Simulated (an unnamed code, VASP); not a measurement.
# La3N: VASP beside the unnamed code

The input INCAR:

```
  PREC = Accurate
  ENCUT = 600
  EDIFF = 1E-6
  ISMEAR = 0
  SIGMA = 0.1
  LREAL = F
  LASPH = T
  NELM = 100
  ALGO = Normal
  ISIF = 3
  LWAVE = F
  LCHARG = F
  GGA = PE
  IBRION = 2
  NSW = 100
  EDIFFG = -0.01
```

File KPOINTS:

```
Automatic mesh
0
Gamma
  10 10 8
```

The input POSCAR:

```
La3N
1.0
    4.6911980980      0.0000000000      0.0000000000
    0.0000000000      4.6911980980      0.0000000000
    0.0000000000      0.0000000000      6.7483955265
La N
3 1
Direct
    0.5000000000      0.0000000000      0.1001180842
    0.0000000000      0.5000000000      0.1001180842
    0.5000000000      0.5000000000      0.6483505531
    0.5000000000      0.5000000000      0.9807779587
```

Input for the unnamed code:

```yaml
crystal:
  lattice:
    - [4.691198098, 0.0, 0.0]
    - [0.0, 4.691198098, 0.0]
    - [0.0, 0.0, 6.7483955265]
  atoms:
    - { symbol: La, position: [0.5, 0.0, 0.1001180842] }
    - { symbol: La, position: [0.0, 0.5, 0.1001180842] }
    - { symbol: La, position: [0.5, 0.5, 0.6483505531] }
    - { symbol: "N", position: [0.5, 0.5, 0.9807779587] }
basis:
  ecutwfc: 420
kpoints:
  mp_grid: { grid: [10, 10, 8] }
hamiltonian:
  xc: pbe
scf:
  occupations: { method: gaussian, width: 0.1 }
output:
  forces: true
  stress: true
  eigenvalues: true
  write_density: true
  write_potential: true
  elf: true
  volumetric_format: npy
relax:
  adjacent_minimum: "off"
  f_tol: 0.01
  max_steps: 80
  cell: { stress_tol: 0.05 }
```

Alike in both runs: task relaxation of cell and atoms; functional PBE; k mesh 10 × 10 × 8; occupations gaussian, width 0.1 eV; no spin polarisation.

|  | VASP | unnamed code |
| --- | --- | --- |
| version | VASP 6.6.1 | unnamed code |
| potentials or method | VASP PAW PBE potentials, release 64 (La, N) | scalar-relativistic, plane waves, PAW |
| plane-wave cutoff (eV) | 600 | 420 |
| valence electrons in the cell | 38 | 38 |

VASP gave:

- gap on the k mesh at the Fermi level, each at its own relaxed structure (eV): none
- relaxed volume (Å³/atom): 36.87
- relaxed length of the cell vector where the two differ most in proportion (Å): 4.684

Problem. What did the unnamed code give for the same quantities?

Solution. gap on the k mesh at the Fermi level, each at its own relaxed structure (eV): none; relaxed volume (Å³/atom): 36.96; relaxed length of the cell vector where the two differ most in proportion (Å): 4.690.

A gap of «none» marks a metal or a gap that the smearing closes.

Neither program's run includes spin-orbit coupling.

Cost of the runs:

|  | VASP | unnamed code |
| --- | --- | --- |
| wall time | not given | 241 s |
| run on | 1 core | 1 thread |
| processor | AMD EPYC 9R45 (Zen 5) | Arm Neoverse V2 |
| launch command | `mpirun -np 1 vasp_std > vasp.out` | `dft run input.yaml --threads 1 --pin off --max-ram 2560MiB --backend cpu --events-out ev --progress --plain --runs-dir out` |

Each time is that of a single run on a shared host, so it is rough. The unnamed code's time covers its whole relaxation, of 6 steps. The unnamed code was a development build.
